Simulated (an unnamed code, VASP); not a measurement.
Two plane-wave programs on Cs

```
Cs
1.0
     5.14723    0.00000    0.00000
     0.00000    5.14723    0.00000
     0.00000    0.00000    5.49381
Cs
1
Direct
  0.50000 0.50000 0.00000
```

Alike in both runs: functional PBE; k mesh 4 × 4 × 4; occupations gaussian, width 0.1 eV; no spin polarisation.

The unnamed code relaxed the structure, and its values are those at the end. VASP's run is a single point on that final structure, the one shown.

|  | VASP | unnamed code |
| --- | --- | --- |
| version | VASP 6.6.1 | unnamed code |
| potentials or method | VASP PAW PBE potentials, release 64 (Cs_sv) | scalar-relativistic, plane waves, PAW |
| plane-wave cutoff (eV) | 520 | 420 |
| valence electrons in the cell | 9 | 9 |

|  | VASP | unnamed code | unnamed code less VASP |
| --- | --- | --- | --- |
| gap on the k mesh at the Fermi level (eV) | none | none | - |
| pressure (GPa) | -0.1 | -0.1 | +0.01 |

A gap of «none» marks a metal or a gap that the smearing closes.

Neither program's run includes spin-orbit coupling.

Cost of the runs:

- unnamed code: 16 s of wall time on 1 thread of an Intel Xeon Platinum 8259CL (Skylake/Cascade Lake), started by `dft run input.yaml --threads 1 --pin off --max-ram 2560MiB --backend cpu --events-out ev --progress --plain --runs-dir out`.

Each run was timed once on a host shared with other jobs, which can slow it. The unnamed code's time covers its whole relaxation, of 8 steps. The unnamed code was a development build. These times show the scale of the cost.
